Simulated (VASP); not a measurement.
## WSe: relaxation of cell and atoms with PBEsol

The system is WSe.

```
W Se
1.0
     0.00000    2.79662    2.79662
     2.79662    0.00000    2.79662
     2.79662    2.79662    0.00000
W Se
1 1
Direct
  0.00000 0.00000 0.00000
  0.25000 0.25000 0.25000
```

```yaml
Program: VASP 6.6.1
Task: relaxation of cell and atoms
Functional: PBEsol
Potentials_or_basis: VASP PAW PBE potentials, release 64 (W_sv, Se)
Cutoff: 600 eV
k_mesh: 14 × 14 × 14
Occupations: gaussian, width 0.1 eV
Spin: collinear spin
Starting_moments: "[0.14, 0.0] μB"
Dipole_correction: no
Further_INCAR_settings: ALGO = Normal; EDIFF = 1e-06; IBRION = 2; EDIFFG = -0.01; NSW = 100; ISIF = 3
```

The relaxed volume is 21.84 Å³/atom, the relaxed cell is a = 3.953 Å, b = 3.953 Å, c = 3.953 Å, α = 60.00°, β = 60.00°, γ = 60.00° and the space group after relaxing (to 0.1 Å) is F-43m (No. 216). The energy gained by relaxing is 0.0 meV/atom. The ionic steps are 3. The pressure after relaxing is 0.0 GPa. The band gap on the k mesh is zero (filled and empty bands overlap), the net moment is 0.00 μB per cell and the valence electrons inside the program's atomic spheres are W 12.09; Se 4.03.

Final structure:
```
CELL_PARAMETERS angstrom
0.00000 2.79514 2.79514
2.79514 0.00000 2.79514
2.79514 2.79514 0.00000
ATOMIC_POSITIONS crystal
W 0.00000 0.00000 0.00000
Se 0.25000 0.25000 0.25000
```

Levels at points of the mesh, in eV from the Fermi level:
Spin up:
| k point | band 7 | band 8 | band 9 | band 10 | band 11 | band 12 | band 13 | band 14 |
| --- | --- | --- | --- | --- | --- | --- | --- | --- |
| (0.00, 0.00, 0.00) | -5.38 | -5.38 | -0.53 | -0.53 | 0.50 | 4.83 | 4.83 | 4.83 |
| (0.50, 0.00, 0.00) | -4.97 | -4.97 | -0.21 | -0.12 | -0.12 | 2.42 | 2.42 | 3.16 |
| (0.50, 0.50, 0.00) | -4.23 | -4.23 | -1.85 | -0.48 | 0.48 | 0.90 | 0.90 | 6.74 |
Spin down:
| k point | band 6 | band 7 | band 8 | band 9 | band 10 | band 11 | band 12 | band 13 | band 14 |
| --- | --- | --- | --- | --- | --- | --- | --- | --- | --- |
| (0.00, 0.00, 0.00) | -5.38 | -5.38 | -5.38 | -0.53 | -0.53 | 0.50 | 4.83 | 4.83 | 4.83 |
| (0.50, 0.00, 0.00) | -6.45 | -4.97 | -4.97 | -0.21 | -0.12 | -0.12 | 2.42 | 2.42 | 3.16 |
| (0.50, 0.50, 0.00) | -6.97 | -4.23 | -4.23 | -1.85 | -0.48 | 0.48 | 0.90 | 0.90 | 6.74 |

Run time: 4.6 min on 1 thread of Intel(R) Xeon(R) Platinum 8259CL CPU @ 2.50GHz (Skylake/Cascade Lake), with other jobs on the host, peak memory 0.3 GiB.

Caveat: the PAW data sets were made with another functional, which shifts forces and pressure a little; spin-orbit coupling is left out, which moves the levels of the heavy elements.
